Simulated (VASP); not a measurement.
TaTe:

```
Ta Te
1.0
     3.61695    0.00000    0.00000
     0.00000    3.61695    0.00000
     0.00000    0.00000    3.61695
Ta Te
1 1
Direct
  0.00000 0.00000 0.00000
  0.50000 0.50000 0.50000
```

```yaml
Program: VASP 6.6.1
Task: relaxation of cell and atoms
Functional: PBEsol
Dispersion: D3(BJ)
Potentials_or_basis: VASP PAW PBE potentials, release 64 (Ta_pv, Te)
Cutoff: 500 eV
k_mesh: 7 × 7 × 7
Occupations: fermi-dirac, width 0.05 eV
Spin: no spin polarisation
```

At the start: pressure -24.4 GPa; volume 23.66 Å³/atom.

Q: How do energy, volume and symmetry change on relaxing?

A: Over 5 steps the energy falls by 487.0 meV/atom and the volume is 18.58 Å³/atom (-21.4 %); space group Pm-3m (No. 221, to 0.05 Å).

The path:
| step | energy change (eV) | largest force (eV/Å) | pressure (GPa) | volume (Å³) |
| --- | --- | --- | --- | --- |
| 1 | 0.0000 | 0.0000 | -24.43 | 47.32 |
| 2 | 2.0264 | 0.0000 | 123.70 | 26.66 |
| 3 | -0.9644 | 0.0000 | -3.68 | 37.99 |
| 4 | -0.9726 | 0.0000 | -1.42 | 37.48 |
| 5 | -0.9740 | 0.0000 | 0.02 | 37.17 |

Final structure:
```cif
data_structure
_symmetry_space_group_name_H-M 'P 1'
_symmetry_Int_Tables_number 1
_cell_length_a 3.3373
_cell_length_b 3.3373
_cell_length_c 3.3373
_cell_angle_alpha 90.000
_cell_angle_beta 90.000
_cell_angle_gamma 90.000
_cell_volume 37.17
loop_
_atom_site_label
_atom_site_type_symbol
_atom_site_fract_x
_atom_site_fract_y
_atom_site_fract_z
_atom_site_occupancy
Ta1 Ta 0.00000 0.00000 0.00000 1
Te1 Te 0.50000 0.50000 0.50000 1
```

Caveat: the volume moved by over 15 % at a fixed basis, so the end points are rough; the PAW data sets were made with another functional, which shifts forces and pressure a little; pairwise dispersion overbinds metals, which lowers pressure and volume.

Timing: the PBEsol+D3(BJ) cell relaxation behind this (2 atoms in its input) needed 31 s on one MPI rank of AMD EPYC 9R14 (Zen 4). Command: `mpirun -np 1 vasp_std > vasp.out`. The host was shared with other jobs.
